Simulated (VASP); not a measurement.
# MoS2 (P1) in VASP: relaxation of cell and atoms with PBEsol

Aim: the relaxation of cell and atoms of MoS2 with PBEsol.

All numbers are computed with VASP 6.6.1; they aren't measurements. Logs are shortened: lines on timing, memory, paths and dates and some standing lists are left out, and cuts for length are marked.

## (1) The cell of the first run

The typed cell holds 6 atoms: a = 5.874 Å, b = 5.864 Å, c = 3.153 Å, α = 89.92°, β = 90.80°, γ = 89.67°.

## (2) Relaxation of cell and atoms, PBEsol

File INCAR:

```
SYSTEM = MoS2
PREC = Accurate
ENCUT = 600
EDIFF = 1E-6
ISMEAR = -1
SIGMA = 0.05
LREAL = .FALSE.
LASPH = .TRUE.
NELM = 100
ALGO = Normal
ISIF = 3
LWAVE = .FALSE.
LCHARG = .FALSE.
GGA = PS
IBRION = 2
NSW = 100
EDIFFG = -0.01
```

File KPOINTS:

```
Automatic mesh
0
G
  4 4 6
  0 0 0
```

File POSCAR:

```
MoS2
1.0
    5.8738505952      0.0167174316     -0.0406752441
    0.0167174316      5.8643403646      0.0039548347
   -0.0221123602      0.0021499743      3.1524359625
Mo S
2 4
Direct
   -0.0048977808     -0.0029378707     -0.0036133576
    0.5028593646      0.5041195131      0.5049158231
    0.2880245608      0.2852956435     -0.0046748444
    0.2083622530      0.7816882799      0.4918391317
    0.7907786894      0.2143550385      0.5134096992
    0.7233640348      0.7195890046      0.0049352114
```

Potentials or basis: VASP PAW PBE potentials, release 64 (Mo_sv, S).

On the command line:

```sh
$ cat potpaw_PBE.64/Mo_sv/POTCAR potpaw_PBE.64/S/POTCAR > POTCAR
$ mpirun -np 1 vasp_std > vasp.out
```

OUTCAR:

```text
SYSTEM = MoS2
   PREC = Accurate
   ENCUT = 600
   EDIFF = 1E-6
   ISMEAR = -1
   LREAL = .FALSE.
   LASPH = .TRUE.
   NELM = 100
   ISIF = 3
   GGA = PS
   IBRION = 2
   NSW = 100
   EDIFFG = -0.01

 ion  position               nearest neighbor table
   1  0.995  0.997  0.996-   6 2.29   5 2.30   4 2.35   4 2.40   5 2.40   3 2.42
   2  0.503  0.504  0.505-   4 2.37   3 2.39   5 2.39   6 2.39   3 2.41   6 2.41
   3  0.288  0.285  0.995-   2 2.39   2 2.41   1 2.42
   4  0.208  0.782  0.492-   1 2.35   2 2.37   1 2.40
   5  0.791  0.214  0.513-   1 2.30   2 2.39   1 2.40
   6  0.723  0.720  0.005-   1 2.29   2 2.39   2 2.41

  LATTYP: Found a triclinic cell.
 ALAT       =     6.6276882183
 B/A-ratio  =     0.4756581998
 C/A-ratio  =     0.8848282136
 COS(alpha) =     0.0013363563
 COS(beta)  =     0.0056803037
 COS(gamma) =     0.4633065044

  Lattice vectors:

 A1 = (  -5.8517382350,  -0.0188674059,  -3.1117607184)
 A2 = (   0.0221123602,  -0.0021499743,  -3.1524359625)
 A3 = (  -0.0167174316,  -5.8643403646,  -0.0039548347)

Analysis of symmetry for initial positions (statically):
=====================================================================
 Subroutine PRICEL returns:
 Original cell was already a primitive cell.

 Routine SETGRP: Setting up the symmetry group for a
 triclinic supercell.

 Subroutine GETGRP returns: Found  1 space group operations
 (whereof  1 operations were pure point group operations)
 out of a pool of  2 trial point group operations.

The static configuration has the point symmetry C_1 .

Analysis of symmetry for dynamics (positions and initial velocities):
=====================================================================
 Subroutine PRICEL returns:
 Original cell was already a primitive cell.

 Routine SETGRP: Setting up the symmetry group for a
 triclinic supercell.

 Subroutine GETGRP returns: Found  1 space group operations
 (whereof  1 operations were pure point group operations)
 out of a pool of  2 trial point group operations.

The dynamic configuration has the point symmetry C_1 .

 Subroutine INISYM returns: Found  1 space group operations
 (whereof  1 operations are pure point group operations),
 and found     1 'primitive' translations

----------------------------------------------------------------------------------------

                                     Primitive cell

  volume of cell :     108.5834

  direct lattice vectors                    reciprocal lattice vectors
     5.873850595  0.016717432 -0.040675244     0.170255729 -0.000486152  0.001194569
     0.016717432  5.864340365  0.003954835    -0.000486152  0.170523629 -0.000119708
    -0.022112360  0.002149974  3.152435962     0.002197385 -0.000220200  0.317230572

  length of vectors
     5.874015216  5.864365526  3.152514247     0.170260614  0.170524364  0.317238258

  position of ions in fractional coordinates (direct lattice)
     0.995102219  0.997062129  0.996386642
     0.502859365  0.504119513  0.504915823
     0.288024561  0.285295643  0.995325156
     0.208362253  0.781688280  0.491839132
     0.790778689  0.214355039  0.513409699
     0.723364035  0.719589005  0.004935211

  ion indices of the primitive-cell ions
   primitive index   ion index
                 1           1
                 2           2
                 3           3
                 4           4
                 5           5
                 6           6

----------------------------------------------------------------------------------------

 KPOINTS: Automatic mesh

Automatic generation of k-mesh.
 Grid dimensions read from file:
 generate k-points for:    4    4    6

 Generating k-lattice:

  Cartesian coordinates                     Fractional coordinates (reciprocal lattice)
     0.042563932 -0.000121538  0.000298642     0.250000000 -0.000000000  0.000000000
    -0.000121538  0.042630907 -0.000029927     0.000000000  0.250000000  0.000000000
     0.000366231 -0.000036700  0.052871762     0.000000000 -0.000000000  0.166666667

  Length of vectors
     0.042565154  0.042631091  0.052873043

  Shift w.r.t. Gamma in fractional coordinates (k-lattice)
     0.000000000  0.000000000  0.000000000

 Subroutine IBZKPT returns following result:
 ===========================================

 Found     52 irreducible k-points:

 Following reciprocal coordinates:
            Coordinates               Weight
  0.000000  0.000000  0.000000      1.000000
  0.250000  0.000000  0.000000      2.000000
  0.500000  0.000000  0.000000      1.000000
  0.000000  0.250000 -0.000000      2.000000
  0.250000  0.250000  0.000000      2.000000
  0.500000  0.250000  0.000000      2.000000
[... 16 lines left out ...]
  0.000000 -0.250000  0.166667      2.000000
  0.250000 -0.250000  0.166667      2.000000
 [... further k-points ...]
   k-points           NKPTS =     52   k-points in BZ     NKDIM =     52   number of bands    NBANDS=     31
   number of dos      NEDOS =    301   number of ions     NIONS =      6
   total plane-waves  NPLWV =  64512
   dimension x,y,z NGX =    48 NGY =   48 NGZ =   28
   dimension x,y,z NGXF=    96 NGYF=   96 NGZF=   56
   ions per type =               2   4
   NGX,Y,Z   is equivalent  to a cutoff of  13.58, 13.61, 14.77 a.u.
   NGXF,Y,Z  is equivalent  to a cutoff of  27.17, 27.21, 29.53 a.u.
 SYSTEM =  MoS2
   PREC   = accura    normal or accurate (medium, high low for compatibility)
   ISTART =      0    job   : 0-new  1-cont  2-samecut
   ICHARG =      2    charge: 1-file 2-atom 10-const
   ISPIN  =      1    spin polarized calculation?
   LNONCOLLINEAR =      F non collinear calculations
   LSORBIT =      F    spin-orbit coupling
   LASPH  =      T    aspherical Exc in radial PAW
   ENCUT  =  600.0 eV  44.10 Ry    6.64 a.u.  11.73 11.71  6.30*2*pi/ulx,y,z
   NELM   =    100;   NELMIN=  2; NELMDL= -5     # of ELM steps
   EDIFF  = 0.1E-05   stopping-criterion for ELM
   LREAL  =      F    real-space projection
   EDIFFG = -.1E-01   stopping-criterion for IOM
   NSW    =    100    number of steps for IOM
   IBRION =      2    ionic relax: 0-MD 1-quasi-New 2-CG
   NFREE  =      1    steps in history (QN), initial steepest desc. (CG)
   ISIF   =      3    stress and relaxation
   ISYM   =      2    0-nonsym 1-usesym 2-fastsym
   POTIM  = 0.5000    time-step for ionic-motion
   TEBEG  =    0.0;   TEEND  =   0.0 temperature during run
   PSTRESS=    0.0 pullay stress
   NELECT =      52.0000    total number of electrons
   NUPDOWN=      -1.0000    fix difference up-down
   EMIN   =  10.00;   EMAX   =-10.00  energy-range for DOS
   EFERMI =   0.00;   METHOD = LEGACY
   ISMEAR =    -1;   SIGMA  =   0.05  broadening in eV -4-tet -1-fermi 0-gaus
   EFERMI_NEDOS =   21; number of points for ismear=-14 and -15
   IALGO  =     38    algorithm
   IMIX   =      4    mixing-type and parameters
     AMIX     =   0.40;   BMIX     =  1.00
     AMIX_MAG =   1.60;   BMIX_MAG =  1.00
  volume/ion in A,a.u.               =      18.10       122.13
  Fermi-wavevector in a.u.,A,eV,Ry     =   1.280820  2.420399 22.320357  1.640500
  Thomas-Fermi vector in A             =   2.413226
   LORBIT       =      0    0 simple, 1 ext, 2 COOP (PROOUT), +10 PAW based schemes
   GGA     = PS    functional components
   LHFCALC =     F    Hartree Fock is set to
   AEXX    =    0.0000 exact exchange contribution
   IVDW    =     0    specifies the selected vdW correction
   LEPSILON=     F    determine dielectric tensor
   LRPA    =     F    only Hartree local field effects (RPA)
 conjugate gradient relaxation of ions
 non-spin polarized calculation
  energy-cutoff  :      600.00
  volume of cell :      108.58
 maximum number of plane-waves:      3643
 NGX is ok and might be reduce to    48

--------------------------------------- Ionic step        1  -------------------------------------------

 number of electron      52.0000003 magnetization

 Free energy of the ion-electron system (eV)
  ---------------------------------------------------
  ext. energy  EPLUGINS =         0.00000000
  ---------------------------------------------------
  free energy    TOTEN  =       -44.37379873 eV

  energy without entropy =      -44.35498047  energy(sigma->0) =      -44.36438960

------------------------ aborting loop because EDIFF is reached ----------------------------------------

  FORCE on cell =-STRESS in cart. coord.  units (eV):
  Direction    XX          YY          ZZ          XY          YZ          ZX
  --------------------------------------------------------------------------------------
  -------------------------------------------------------------------------------------
  Total       -1.2538489     -1.2592551      0.0320851     -0.3944299     -0.8893182      1.4914406
  in kB      -18.5008754    -18.5806460      0.4734248     -5.8199182    -13.1221281     22.0066039
  external PRESSURE =     -12.2026989 kB  Pullay stress =       0.0000000 kB
[... 101 lines left out ...]
  FREE ENERGIE OF THE ION-ELECTRON SYSTEM (eV)
  ---------------------------------------------------
  free  energy   TOTEN  =       -44.4498666757 eV

  energy  without entropy=      -44.4325835443  energy(sigma->0) =      -44.44122511

[... ionic steps 4 to 62 ...]

--------------------------------------- Ionic step       63  -------------------------------------------

 number of electron      52.0000002 magnetization

------------------------ aborting loop because EDIFF is reached ----------------------------------------

  FORCE on cell =-STRESS in cart. coord.  units (eV):
  Direction    XX          YY          ZZ          XY          YZ          ZX
  --------------------------------------------------------------------------------------
  -------------------------------------------------------------------------------------
  Total        0.0144851      0.0422377      0.0159587      0.0239122      0.0057959      0.0016313
  in kB        0.2430047      0.7085879      0.2677259      0.4011548      0.0972326      0.0273665
  external PRESSURE =       0.4064395 kB  Pullay stress =       0.0000000 kB
[... 65 lines left out ...]
  energy  without entropy=      -45.0472803609  energy(sigma->0) =      -45.05556742

--------------------------------------- Ionic step       65  -------------------------------------------

 number of electron      52.0000002 magnetization

 Free energy of the ion-electron system (eV)
  ---------------------------------------------------
  ext. energy  EPLUGINS =         0.00000000
  ---------------------------------------------------
  free energy    TOTEN  =       -45.06385512 eV

  energy without entropy =      -45.04727978  energy(sigma->0) =      -45.05556745

 E-fermi :   8.8692     XC(G=0): -11.7637

 val. band max:        8.8346371822   @ k =   0.2500   0.2500   0.1667
 cond. band min:       8.9204659832   @ k =   0.0000   0.0000   0.1667
 fundamental gap:      0.0858288010
 Fermi energy:         8.8691856938

 k-point     1 :       0.0000    0.0000    0.0000
  band No.  band energies     occupation
      1     -51.9493      2.00000
      2     -51.9476      2.00000
      3     -26.1411      2.00000
      4     -26.1351      2.00000
      5     -26.0805      2.00000
      6     -26.0766      2.00000
[... 805 lines left out ...]
     30      10.9849      0.00000
     31      11.8004      0.00000

 [... further k-points ...]

------------------------ aborting loop because EDIFF is reached ----------------------------------------

  FORCE on cell =-STRESS in cart. coord.  units (eV):
  Direction    XX          YY          ZZ          XY          YZ          ZX
  --------------------------------------------------------------------------------------
  -------------------------------------------------------------------------------------
  Total        0.0172611      0.0005951      0.0091779     -0.0065777     -0.0056081      0.0016890
  in kB        0.2895472      0.0099826      0.1539557     -0.1103373     -0.0940730      0.0283325
  external PRESSURE =       0.1511618 kB  Pullay stress =       0.0000000 kB
[... 21 lines left out ...]
  FREE ENERGIE OF THE ION-ELECTRON SYSTEM (eV)
  ---------------------------------------------------
  free  energy   TOTEN  =       -45.0638551169 eV

  energy  without entropy=      -45.0472797809  energy(sigma->0) =      -45.05556745

 reached required accuracy - stopping structural energy minimisation
```

It took 56 min on 1 thread of Intel Xeon 6975P-C (Granite Rapids), shared host; peak memory 0.36 GiB.

Results:

```
Free energy                           : -45.0639 eV
Relaxed volume                        : 15.92 Å³/atom
Relaxed cell                          : a = 5.951 Å, b = 5.173 Å, c = 3.102 Å, α = 90.00°, β = 90.00°, γ = 90.00°
Space group after relaxing (to 0.1 Å) : Pnnm (No. 58)
Energy gained by relaxing             : 115.0 meV/atom
Ionic steps                           : 65
Pressure after relaxing               : 0.0 GPa
Largest force after relaxing          : 0.009 eV/Å
Band gap on the k mesh                : zero (bands 26 and 27 overlap by 0.23 eV)
```

Forces in eV/Å, atoms in the order of the input:
```
Mo   0.006 -0.006 -0.003
Mo   0.000  0.004 -0.001
S    0.000 -0.002  0.003
S   -0.002  0.003  0.001
S   -0.001  0.001  0.000
S   -0.003  0.000  0.000
```

The path:
```
step  energy change (eV)  largest force (eV/Å)  pressure (GPa)  volume (Å³)
   1              0.0000                0.8870           -1.22       108.58
   3             -0.0761                0.2879            0.73       106.92
   5             -0.0872                0.1694           -0.76       107.93
   7             -0.0915                0.0898            0.14       107.32
   9             -0.0925                0.0475           -0.05       107.46
  11             -0.0931                0.0260            0.05       107.39
  13             -0.0932                0.0278           -0.09       107.49
  15             -0.0934                0.0389            0.13       107.32
  17             -0.0936                0.0438            0.12       107.32
  19             -0.0941                0.0860            0.05       107.34
  21             -0.0944                0.1447           -0.04       107.37
  23             -0.0951                0.1574           -0.08       107.37
  25             -0.0982                0.2373           -0.28       107.38
  27             -0.1086                0.5495           -1.66       107.37
  29             -0.1091                0.6157           -2.10       107.36
  31             -0.1109                0.6584           -2.33       107.29
  33             -0.1119                0.8236           -3.50       107.00
  35             -0.1159                0.7598           -2.93       107.03
  37             -0.1398                0.8659           -2.99       106.13
  39             -0.1621                1.0564           -3.44       104.32
  41             -0.2355                1.1511           -1.10       101.00
  43             -0.2408                1.1824           -0.32       100.12
  45             -0.3756                0.9974           -0.07        99.11
  47             -0.5351                1.0278            0.20        97.60
  49             -0.6430                0.5187           -1.61        97.62
  51             -0.6709                0.3511            0.86        95.80
  53             -0.6822                0.2259           -0.50        96.29
  55             -0.6879                0.0881            0.43        95.51
  57             -0.6892                0.0742           -0.15        95.73
  59             -0.6898                0.0396            0.09        95.52
  61             -0.6900                0.0174           -0.07        95.58
  63             -0.6900                0.0112            0.04        95.50
  65             -0.6901                0.0089            0.02        95.51
```

Final structure:
```
Mo S
1.0
     5.95090    0.00126   -0.00013
    -0.00114    5.17332    0.00392
    -0.00019   -0.00244    3.10246
Mo S
2 4
Cartesian
  0.0080 0.0020 0.0038
  2.9831 2.5877 1.5567
  2.1713 0.9613 0.0038
  0.8201 3.5463 1.5574
  5.1467 1.6294 1.5560
  3.7955 4.2169 0.0067
```

Levels at points of the mesh, in eV from the Fermi level:
| k point | band 24 | band 25 | band 26 | band 27 | band 28 | band 29 |
| --- | --- | --- | --- | --- | --- | --- |
| (0.00, 0.00, 0.00) | -0.38 | -0.27 | 0.09 | 0.25 | 0.44 | 0.50 |
| (0.50, 0.00, 0.00) | -1.47 | -0.87 | -0.87 | 1.36 | 1.37 | 1.84 |
| (0.00, 0.50, 0.00) | -1.15 | -1.07 | -1.07 | 1.60 | 1.60 | 2.03 |
| (0.50, 0.50, 0.00) | -1.70 | -0.19 | -0.19 | 0.31 | 0.31 | 2.49 |
| (0.00, 0.00, 0.50) | -1.76 | -0.22 | -0.21 | 2.09 | 2.10 | 2.39 |
| (0.50, 0.00, 0.50) | -2.36 | -1.39 | -1.39 | 1.63 | 1.63 | 2.66 |
| (0.00, 0.50, 0.50) | -1.15 | -0.21 | -0.20 | 0.40 | 0.41 | 2.56 |
| (0.50, 0.50, 0.50) | -1.62 | -0.40 | -0.40 | 1.25 | 1.25 | 2.48 |

Caveat: the structure was generated, so it needn't be the stable form of MoS2; the PAW data sets were made with another functional, which shifts forces and pressure a little.

The gap in the log of VASP goes by the Fermi energy; the results here count the filled bands.